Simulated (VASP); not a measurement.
# Sn in VASP: single point with PBEsol

Aim: the single point of Sn with PBEsol.

Everything below comes from runs of VASP 6.6.1. Logs are shortened: lines on timing, memory, paths and dates and some standing lists are left out, and cuts for length are marked.

### Step 1. The cell of the first run

The typed cell holds 1 atom: a = 3.280 Å, b = 3.280 Å, c = 3.280 Å, α = 115.42°, β = 115.41°, γ = 98.15°.

### Step 2. Single point, PBEsol

Input file INCAR:

```
PREC = Accurate
ENCUT = 500
EDIFF = 1E-6
ISMEAR = 0
SIGMA = 0.1
LREAL = F
LASPH = T
NELM = 120
ALGO = Normal
ISIF = 2
LWAVE = F
LCHARG = F
GGA = PS
NBANDS = 13
GGA_COMPAT = F
```

Input file KPOINTS:

```
regular mesh
0
Gamma
  16 16 16
```

Input file POSCAR:

```
Sn
1.0
   -1.7523499791      1.7526760885      2.1487908580
    1.7523499791     -1.7526760885      2.1487908580
    1.7523499791      1.7526760885     -2.1487908580
Sn
1
Direct
    0.0000000000      0.0000000000      0.0000000000
```

Potentials or basis: VASP PAW PBE potentials, release 64 (Sn_d).

On the command line:

```bash
$ cat potpaw_PBE.64/Sn_d/POTCAR > POTCAR
$ mpirun -np 1 vasp_std > vasp.out
```

OUTCAR:

```text
PREC = Accurate
   ENCUT = 500
   EDIFF = 1E-6
   ISMEAR = 0
   LREAL = F
   LASPH = T
   NELM = 120
   ISIF = 2
   GGA = PS

 ion  position               nearest neighbor table
   1  0.000  0.000  0.000-

  LATTYP: Found a body centered orthorhombic cell.
 ALAT       =     3.5046999582
 B/A-ratio  =     1.0001860983
 C/A-ratio  =     1.2262338480

  Lattice vectors:

 A1 = (  -1.7523499791,   1.7526760885,   2.1487908580)
 A2 = (   1.7523499791,  -1.7526760885,   2.1487908580)
 A3 = (   1.7523499791,   1.7526760885,  -2.1487908580)

Analysis of symmetry for initial positions (statically):
=====================================================================
 Subroutine PRICEL returns:
 Original cell was already a primitive cell.

 Routine SETGRP: Setting up the symmetry group for a
 body centered orthorhombic supercell.

 Subroutine GETGRP returns: Found  8 space group operations
 (whereof  8 operations were pure point group operations)
 out of a pool of  8 trial point group operations.

The static configuration has the point symmetry D_2h.

Analysis of symmetry for dynamics (positions and initial velocities):
=====================================================================
 Subroutine PRICEL returns:
 Original cell was already a primitive cell.

 Routine SETGRP: Setting up the symmetry group for a
 body centered orthorhombic supercell.

 Subroutine GETGRP returns: Found  8 space group operations
 (whereof  8 operations were pure point group operations)
 out of a pool of  8 trial point group operations.

The dynamic configuration has the point symmetry D_2h.

 Subroutine INISYM returns: Found  8 space group operations
 (whereof  8 operations are pure point group operations),
 and found     1 'primitive' translations

----------------------------------------------------------------------------------------

                                     Primitive cell

  volume of cell :      26.3983

  direct lattice vectors                    reciprocal lattice vectors
    -1.752349979  1.752676088  2.148790858     0.000000000  0.285278040  0.232689002
     1.752349979 -1.752676088  2.148790858     0.285331130  0.000000000  0.232689002
     1.752349979  1.752676088 -2.148790858     0.285331130  0.285278040  0.000000000

  length of vectors
     3.280229576  3.280229576  3.280229576     0.368140913  0.368182055  0.403481616
[... 84 lines left out ...]
   NFREE  =      0    steps in history (QN), initial steepest desc. (CG)
   ISIF   =      2    stress and relaxation
   ISYM   =      2    0-nonsym 1-usesym 2-fastsym
   POTIM  = 0.5000    time-step for ionic-motion
   TEBEG  =    0.0;   TEEND  =   0.0 temperature during run
   PSTRESS=    0.0 pullay stress
   NELECT =      14.0000    total number of electrons
   NUPDOWN=      -1.0000    fix difference up-down
   EMIN   =  10.00;   EMAX   =-10.00  energy-range for DOS
   EFERMI =   0.00;   METHOD = LEGACY
   ISMEAR =     0;   SIGMA  =   0.10  broadening in eV -4-tet -1-fermi 0-gaus
   EFERMI_NEDOS =   21; number of points for ismear=-14 and -15
   IALGO  =     38    algorithm
   IMIX   =      4    mixing-type and parameters
     AMIX     =   0.40;   BMIX     =  1.00
     AMIX_MAG =   1.60;   BMIX_MAG =  1.00
  volume/ion in A,a.u.               =      26.40       178.14
  Fermi-wavevector in a.u.,A,eV,Ry     =   1.325130  2.504133 23.891431  1.755971
  Thomas-Fermi vector in A             =   2.454614
   LORBIT       =      0    0 simple, 1 ext, 2 COOP (PROOUT), +10 PAW based schemes
   GGA     = PS    functional components
   LHFCALC =     F    Hartree Fock is set to
   AEXX    =    0.0000 exact exchange contribution
   IVDW    =     0    specifies the selected vdW correction
   LEPSILON=     F    determine dielectric tensor
   LRPA    =     F    only Hartree local field effects (RPA)
 non-spin polarized calculation
 Gauss-broadening in eV      SIGMA  =   0.10
  energy-cutoff  :      500.00
  volume of cell :       26.40
 maximum number of plane-waves:       691
   NGX = 11   NGY = 11   NGZ = 11

 number of electron      14.0000012 magnetization

 Free energy of the ion-electron system (eV)
  ---------------------------------------------------
  ext. energy  EPLUGINS =         0.00000000
  ---------------------------------------------------
  free energy    TOTEN  =        -4.23856378 eV

  energy without entropy =       -4.23615521  energy(sigma->0) =       -4.23735950

 E-fermi :   8.2907     XC(G=0): -10.6403

 val. band max:        8.2834639488   @ k =   0.5000   0.5000   0.1875
 cond. band min:       8.2956450290   @ k =   0.5000   0.3125   0.0000
 fundamental gap:      0.0121810802
 Fermi energy:         8.2906806806

 k-point     1 :       0.0000    0.0000    0.0000
  band No.  band energies     occupation
      1     -13.1606      2.00000
      2     -13.1605      2.00000
      3     -13.1028      2.00000
      4     -13.0741      2.00000
      5     -13.0044      2.00000
      6      -3.0312      2.00000
      7      16.1292      0.00000
      8      16.4217      0.00000
      9      16.4251      0.00000
     10      19.2279      0.00000
     11      20.3885      0.00000
     12      20.3930      0.00000
     13      20.9538      0.00000
[... 354 lines left out ...]
  band No.  band energies     occupation
      1     -13.1633      2.00000
      2     -13.1414      2.00000
      3     -13.0995      2.00000
      4     -13.0677      2.00000
      5     -13.0069      2.00000
      6      -2.7476      2.00000
      7      14.2597      0.00000
      8      15.4309      0.00000
      9      15.8356      0.00000
     10      18.3477      0.00000
     11      19.8052      0.00000
     12      21.0852      0.00000
     13      21.6198      0.00000

 [... further k-points ...]

------------------------ aborting loop because EDIFF is reached ----------------------------------------

  FORCE on cell =-STRESS in cart. coord.  units (eV):
  Direction    XX          YY          ZZ          XY          YZ          ZX
  --------------------------------------------------------------------------------------
  -------------------------------------------------------------------------------------
  Total       -0.0050764     -0.0067486     -0.0060562     -0.0000000      0.0000000      0.0000000
  in kB       -0.3080978     -0.4095882     -0.3675650     -0.0000000      0.0000000      0.0000000
  external PRESSURE =      -0.3617504 kB  Pullay stress =       0.0000000 kB

 VOLUME and BASIS-vectors are now :
 -----------------------------------------------------------------------------
  energy-cutoff  :      500.00
  volume of cell :       26.40
      direct lattice vectors                 reciprocal lattice vectors
    -1.752349979  1.752676088  2.148790858     0.000000000  0.285278040  0.232689002
     1.752349979 -1.752676088  2.148790858     0.285331130  0.000000000  0.232689002
     1.752349979  1.752676088 -2.148790858     0.285331130  0.285278040  0.000000000

 POSITION                                       TOTAL-FORCE (eV/Angst)
 -----------------------------------------------------------------------------------
      0.00000      0.00000      0.00000         0.000000      0.000000      0.000000
 -----------------------------------------------------------------------------------
    total drift:                                0.000000      0.000000      0.000000

  FREE ENERGIE OF THE ION-ELECTRON SYSTEM (eV)
  ---------------------------------------------------
  free  energy   TOTEN  =        -4.2385637812 eV

  energy  without entropy=       -4.2361552102  energy(sigma->0) =       -4.23735950
```

OSZICAR:

```text
N       E                     dE             d eps       ncg     rms          rms(c)
DAV:   1     0.788042481309E+02    0.78804E+02   -0.70093E+03 16774   0.159E+03
DAV:   2     0.117090671642E+01   -0.77633E+02   -0.75128E+02 17236   0.335E+02
DAV:   3    -0.414943368054E+01   -0.53203E+01   -0.52996E+01 19078   0.716E+01
DAV:   4    -0.425631105819E+01   -0.10688E+00   -0.10685E+00 19504   0.109E+01
DAV:   5    -0.425991893925E+01   -0.36079E-02   -0.36078E-02 20814   0.193E+00    0.141E+00
DAV:   6    -0.424381078947E+01    0.16108E-01   -0.16506E-02 20951   0.232E+00    0.758E-01
DAV:   7    -0.423886803490E+01    0.49428E-02   -0.91133E-03 20581   0.162E+00    0.119E-01
DAV:   8    -0.423856337957E+01    0.30466E-03   -0.71510E-04 19829   0.465E-01    0.195E-02
DAV:   9    -0.423856349247E+01   -0.11291E-06   -0.13634E-05 22595   0.461E-02    0.113E-02
DAV:  10    -0.423856378117E+01   -0.28870E-06   -0.77870E-07 13678   0.977E-03
   1 F= -.42385638E+01 E0= -.42373595E+01  d E =-.240857E-02
```

stdout:

```text
POSCAR found type information on POSCAR Sn
 POSCAR found :  1 types and       1 ions
 scaLAPACK will be used
 -----------------------------------------------------------------------------
|                                                                             |
|                                                                             |
|     You enforced a specific xc type in the INCAR file but a different       |
|     I HOPE YOU KNOW WHAT YOU ARE DOING!                                     |
|                                                                             |
 -----------------------------------------------------------------------------

 LDA part: xc-table for (Slater+PW92), standard interpolation
 POSCAR, INCAR and KPOINTS ok, starting setup
 FFT: planning ... GRIDC
 FFT: planning ... GRID_SOFT
 FFT: planning ... GRID
 WAVECAR not read
 entering main loop
```

Run time: 96 s. Hardware: 1 thread of Intel Xeon 8481C, shared host; peak memory 0.29 GiB.

Results:

- Free energy: -4.2386 eV
- Pressure: 0.0 GPa
- Band gap on the k mesh: zero (bands 7 and 8 overlap by 10.16 eV)

Caveat: the PAW data sets were made with another functional, which shifts forces and pressure a little; spin-orbit coupling is left out, which moves the levels of the heavy elements.
